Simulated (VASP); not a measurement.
# Ru2S3 (P-3m1) in VASP: single point with PBE

Aim: the single point of Ru2S3 with PBE.

Program: VASP 6.6.1. These are calculated values, not measurements. Logs are shortened: lines on timing, memory, paths and dates and some standing lists are left out, and cuts for length are marked.

**1. The cell of the first run**

It takes space group P-3m1 (No. 164, trigonal). Conventional cell: a = 3.471 Å, b = 3.471 Å, c = 8.292 Å, α = 90.00°, β = 90.00°, γ = 120.00°. Within 3.0 Å of Ru (site symmetry 3m) lie 6 S at 2.24 to 2.66 Å. Within 3.0 Å of S (site symmetry 3m) lie 3 Ru at 2.24 Å. Within 3.5 Å of S (site symmetry -3m) lie 6 Ru at 2.66 Å and 12 S at 3.40 to 3.47 Å.

The cell was generated, and may not be a known phase.

**2. Single point, PBE, collinear spin, ferromagnetic start**

Contents of INCAR:

```
SYSTEM = Ru2S3
PREC = Accurate
ENCUT = 500
EDIFF = 1E-6
ISMEAR = 0
SIGMA = 0.15
LREAL = .FALSE.
LASPH = .TRUE.
NELM = 200
ALGO = Normal
ISIF = 2
LWAVE = .FALSE.
LCHARG = .TRUE.
ISPIN = 2
MAGMOM = 1 1 0 0 0
LORBIT = 11
LMAXMIX = 4
GGA = PE
LELF = .TRUE.
LVHAR = .TRUE.
NBANDS = 35
GGA_COMPAT = .FALSE.
```

Contents of KPOINTS:

```
Automatic mesh
0
G
  3 3 2
  0 0 0
```

Contents of POSCAR:

```
Ru2S3
1.0
    3.4710331744      0.0000000000      0.0000000000
   -1.7355165872      3.0060029064      0.0000000000
    0.0000000000      0.0000000000      8.2917654952
Ru S
2 3
Direct
    0.3333333333      0.6666666667      0.2108479132
    0.6666666667      0.3333333333      0.7891520868
    0.3333333333      0.6666666667      0.6690158662
    0.6666666667      0.3333333333      0.3309841338
    0.0000000000      0.0000000000      0.0000000000
```

Potentials or basis: VASP PAW PBE potentials, release 64 (Ru_pv, S).

Command:

```console
cat potpaw_PBE.64/Ru_pv/POTCAR potpaw_PBE.64/S/POTCAR > POTCAR
mpirun -np 1 vasp_std > vasp.out
```

OUTCAR:

```text
SYSTEM = Ru2S3
   PREC = Accurate
   ENCUT = 500
   EDIFF = 1E-6
   ISMEAR = 0
   LREAL = .FALSE.
   LASPH = .TRUE.
   NELM = 200
   ISIF = 2
   ISPIN = 2
   LORBIT = 11
   GGA = PE

 ion  position               nearest neighbor table
   1  0.333  0.667  0.211-   4 2.24   4 2.24   4 2.24   5 2.66   5 2.66   5 2.66
   2  0.667  0.333  0.789-   3 2.24   3 2.24   3 2.24   5 2.66   5 2.66   5 2.66
   3  0.333  0.667  0.669-   2 2.24   2 2.24   2 2.24
   4  0.667  0.333  0.331-   1 2.24   1 2.24   1 2.24
   5  0.000  0.000  0.000-   1 2.66   2 2.66   1 2.66   2 2.66   2 2.66   1 2.66

  LATTYP: Found a hexagonal cell.
 ALAT       =     3.4710331744
 C/A-ratio  =     2.3888465130

  Lattice vectors:

 A1 = (   3.4710331744,   0.0000000000,   0.0000000000)
 A2 = (  -1.7355165872,   3.0060029064,   0.0000000000)
 A3 = (   0.0000000000,   0.0000000000,   8.2917654952)

Analysis of symmetry for initial positions (statically):
=====================================================================
 Subroutine PRICEL returns:
 Original cell was already a primitive cell.

 Routine SETGRP: Setting up the symmetry group for a
 hexagonal supercell.

 Subroutine GETGRP returns: Found 12 space group operations
 (whereof 12 operations were pure point group operations)
 out of a pool of 24 trial point group operations.

The static configuration has the point symmetry D_3d.

Analysis of symmetry for dynamics (positions and initial velocities):
=====================================================================
 Subroutine PRICEL returns:
 Original cell was already a primitive cell.

 Routine SETGRP: Setting up the symmetry group for a
 hexagonal supercell.

 Subroutine GETGRP returns: Found 12 space group operations
 (whereof 12 operations were pure point group operations)
 out of a pool of 24 trial point group operations.

The dynamic configuration has the point symmetry D_3d.

Analysis of structural, dynamic, and magnetic symmetry:
=====================================================================
 Subroutine PRICEL returns:
 Original cell was already a primitive cell.

 Routine SETGRP: Setting up the symmetry group for a
 hexagonal supercell.

 Subroutine GETGRP returns: Found 12 space group operations
 (whereof 12 operations were pure point group operations)
 out of a pool of 24 trial point group operations.

The overall configuration has the point symmetry D_3d.

 Subroutine INISYM returns: Found 12 space group operations
 (whereof 12 operations are pure point group operations),
 and found     1 'primitive' translations

----------------------------------------------------------------------------------------

                                     Primitive cell

  volume of cell :      86.5157

  direct lattice vectors                    reciprocal lattice vectors
     3.471033174  0.000000000  0.000000000     0.288098658  0.166333838  0.000000000
    -1.735516587  3.006002906  0.000000000     0.000000000  0.332667676  0.000000000
     0.000000000  0.000000000  8.291765495     0.000000000  0.000000000  0.120601578

  length of vectors
     3.471033174  3.471033174  8.291765495     0.332667676  0.332667676  0.120601578

  position of ions in fractional coordinates (direct lattice)
     0.333333333  0.666666667  0.210847913
     0.666666667  0.333333333  0.789152087
     0.333333333  0.666666667  0.669015866
     0.666666667  0.333333333  0.330984134
     0.000000000  0.000000000  0.000000000

  ion indices of the primitive-cell ions
   primitive index   ion index
                 1           1
                 2           2
                 3           3
                 4           4
                 5           5

----------------------------------------------------------------------------------------

 KPOINTS: Automatic mesh

Automatic generation of k-mesh.
 Grid dimensions read from file:
 generate k-points for:    3    3    2

 Generating k-lattice:

  Cartesian coordinates                     Fractional coordinates (reciprocal lattice)
     0.096032886  0.055444613  0.000000000     0.333333333  0.000000000  0.000000000
     0.000000000  0.110889225  0.000000000     0.000000000  0.333333333  0.000000000
     0.000000000  0.000000000  0.060300789     0.000000000  0.000000000  0.500000000

  Length of vectors
     0.110889225  0.110889225  0.060300789

  Shift w.r.t. Gamma in fractional coordinates (k-lattice)
     0.000000000  0.000000000  0.000000000

 Subroutine IBZKPT returns following result:
 ===========================================

 Found      6 irreducible k-points:

 Following reciprocal coordinates:
            Coordinates               Weight
  0.000000  0.000000  0.000000      1.000000
  0.333333 -0.000000  0.000000      6.000000
  0.333333  0.333333  0.000000      2.000000
  0.000000  0.000000  0.500000      1.000000
  0.333333 -0.000000  0.500000      6.000000
  0.333333  0.333333  0.500000      2.000000
   k-points           NKPTS =      6   k-points in BZ     NKDIM =      6   number of bands    NBANDS=     35
   number of dos      NEDOS =    301   number of ions     NIONS =      5
   total plane-waves  NPLWV =  47040
   dimension x,y,z NGX =    28 NGY =   28 NGZ =   60
   dimension x,y,z NGXF=    56 NGYF=   56 NGZF=  120
   ions per type =               2   3
   NGX,Y,Z   is equivalent  to a cutoff of  13.41, 13.41, 12.03 a.u.
   NGXF,Y,Z  is equivalent  to a cutoff of  26.82, 26.82, 24.06 a.u.
 SYSTEM =  Ru2S3
   PREC   = accura    normal or accurate (medium, high low for compatibility)
   ISTART =      0    job   : 0-new  1-cont  2-samecut
   ICHARG =      2    charge: 1-file 2-atom 10-const
   ISPIN  =      2    spin polarized calculation?
   LNONCOLLINEAR =      F non collinear calculations
   LSORBIT =      F    spin-orbit coupling
   LASPH  =      T    aspherical Exc in radial PAW
   ENCUT  =  500.0 eV  36.75 Ry    6.06 a.u.   6.33  6.33 15.12*2*pi/ulx,y,z
   NELM   =    200;   NELMIN=  2; NELMDL= -5     # of ELM steps
   EDIFF  = 0.1E-05   stopping-criterion for ELM
   LREAL  =      F    real-space projection
   EDIFFG = 0.1E-04   stopping-criterion for IOM
   NSW    =      0    number of steps for IOM
   IBRION =     -1    ionic relax: 0-MD 1-quasi-New 2-CG
   NFREE  =      0    steps in history (QN), initial steepest desc. (CG)
   ISIF   =      2    stress and relaxation
   ISYM   =      2    0-nonsym 1-usesym 2-fastsym
   POTIM  = 0.5000    time-step for ionic-motion
   TEBEG  =    0.0;   TEEND  =   0.0 temperature during run
   PSTRESS=    0.0 pullay stress
   NELECT =      46.0000    total number of electrons
   NUPDOWN=      -1.0000    fix difference up-down
   EMIN   =  10.00;   EMAX   =-10.00  energy-range for DOS
   EFERMI =   0.00;   METHOD = LEGACY
   ISMEAR =     0;   SIGMA  =   0.15  broadening in eV -4-tet -1-fermi 0-gaus
   EFERMI_NEDOS =   21; number of points for ismear=-14 and -15
   IALGO  =     38    algorithm
   IMIX   =      4    mixing-type and parameters
     AMIX     =   0.40;   BMIX     =  1.00
     AMIX_MAG =   1.60;   BMIX_MAG =  1.00
  volume/ion in A,a.u.               =      17.30       116.77
  Fermi-wavevector in a.u.,A,eV,Ry     =   1.326261  2.506270 23.932222  1.758969
  Thomas-Fermi vector in A             =   2.455661
   LORBIT       =     11    0 simple, 1 ext, 2 COOP (PROOUT), +10 PAW based schemes
   GGA     = PE    functional components
   LHFCALC =     F    Hartree Fock is set to
   AEXX    =    0.0000 exact exchange contribution
   IVDW    =     0    specifies the selected vdW correction
   LEPSILON=     F    determine dielectric tensor
   LRPA    =     F    only Hartree local field effects (RPA)
 spin polarized calculation
 Gauss-broadening in eV      SIGMA  =   0.15
  energy-cutoff  :      500.00
  volume of cell :       86.52
 maximum number of plane-waves:      2215
 NGX is ok and might be reduce to    28

 number of electron      46.0000002 magnetization       0.0082302

 number of electron      46.0000002 magnetization      -0.0001047

 Free energy of the ion-electron system (eV)
  ---------------------------------------------------
  ext. energy  EPLUGINS =         0.00000000
  ---------------------------------------------------
  free energy    TOTEN  =       -31.49745002 eV

  energy without entropy =      -31.44760858  energy(sigma->0) =      -31.47252930

 E-fermi :   7.3793     XC(G=0): -11.0817

 val. band max:        7.1952861737   @ k =   0.3333  -0.0000   0.5000
 cond. band min:       7.4524042954   @ k =   0.3333  -0.0000   0.5000
 fundamental gap:      0.2571181218
 Fermi energy:         7.3793211019

 spin component 1

 k-point     1 :       0.0000    0.0000    0.0000
  band No.  band energies     occupation
      1     -35.2323      1.00000
      2     -35.2323      1.00000
      3     -35.2319      1.00000
      4     -35.2319      1.00000
      5     -35.2279      1.00000
      6     -35.2209      1.00000
[... 217 lines left out ...]
     34      16.2025      0.00000
     35      17.7394      0.00000
 Fermi energy:         7.3793211019

 spin component 2

 k-point     1 :       0.0000    0.0000    0.0000
  band No.  band energies     occupation
      1     -35.2323      1.00000
      2     -35.2323      1.00000
      3     -35.2319      1.00000
      4     -35.2319      1.00000
      5     -35.2279      1.00000
      6     -35.2209      1.00000
[... 217 lines left out ...]
     34      16.2025      0.00000
     35      17.7394      0.00000

------------------------ aborting loop because EDIFF is reached ----------------------------------------

  FORCE on cell =-STRESS in cart. coord.  units (eV):
  Direction    XX          YY          ZZ          XY          YZ          ZX
  --------------------------------------------------------------------------------------
  -------------------------------------------------------------------------------------
  Total       -0.1151052     -0.1151052      0.2042433      0.0000000      0.0000000     -0.0000000
  in kB       -2.1316222     -2.1316222      3.7823636      0.0000000      0.0000000     -0.0000000
  external PRESSURE =      -0.1602936 kB  Pullay stress =       0.0000000 kB

 VOLUME and BASIS-vectors are now :
 -----------------------------------------------------------------------------
  energy-cutoff  :      500.00
  volume of cell :       86.52
      direct lattice vectors                 reciprocal lattice vectors
     3.471033174  0.000000000  0.000000000     0.288098658  0.166333838  0.000000000
    -1.735516587  3.006002906  0.000000000     0.000000000  0.332667676  0.000000000
     0.000000000  0.000000000  8.291765495     0.000000000  0.000000000  0.120601578

 POSITION                                       TOTAL-FORCE (eV/Angst)
 -----------------------------------------------------------------------------------
     -0.00000      2.00400      1.74830         0.000000      0.000000     -0.021793
      1.73552      1.00200      6.54346         0.000000      0.000000      0.021793
     -0.00000      2.00400      5.54732        -0.000000     -0.000000      0.004984
      1.73552      1.00200      2.74444        -0.000000      0.000000     -0.004984
      0.00000      0.00000      0.00000        -0.000000      0.000000      0.000000
 -----------------------------------------------------------------------------------
    total drift:                                0.000000      0.000000      0.000000

  FREE ENERGIE OF THE ION-ELECTRON SYSTEM (eV)
  ---------------------------------------------------
  free  energy   TOTEN  =       -31.4974500235 eV

  energy  without entropy=      -31.4476085787  energy(sigma->0) =      -31.47252930

 total charge

# of ion       s       p       d       tot
------------------------------------------
    1        0.328   6.230   6.100  12.657
    2        0.328   6.230   6.100  12.657
    3        1.351   2.309   0.000   3.660
    4        1.351   2.309   0.000   3.660
    5        1.337   2.336   0.000   3.673
--------------------------------------------------
tot          4.695  19.413  12.200  36.307

 magnetization (x)

# of ion       s       p       d       tot
------------------------------------------
    1        0.000  -0.000   0.000   0.000
    2        0.000  -0.000   0.000   0.000
    3        0.000  -0.000   0.000   0.000
    4        0.000  -0.000   0.000   0.000
    5        0.000  -0.000   0.000  -0.000
--------------------------------------------------
tot          0.000  -0.000   0.000   0.000
```

It took 62 s on 1 thread of Intel Xeon 8481C, shared host; peak memory 0.24 GiB.

Results:

| Quantity | Value |
| --- | --- |
| Free energy | -31.4975 eV |
| Pressure | 0.0 GPa |
| Largest force | 0.022 eV/Å |
| Band gap on the k mesh | zero (filled and empty bands overlap) |
| Net moment | 0.00 μB per cell |
| Valence electrons inside the program's atomic spheres | Ru 12.66; S 3.66, 3.67 (each value once) |

Forces in eV/Å, atoms in the order of the input:
```
Ru   0.000  0.000 -0.022
Ru   0.000  0.000  0.022
S    0.000  0.000  0.005
S    0.000  0.000 -0.005
S    0.000  0.000  0.000
```

Caveat: the k points lie up to 0.70 Å⁻¹ apart, too coarse for converged energies and pressures of a metal.

The gap in the log of VASP goes by the Fermi energy; the results here count the filled bands.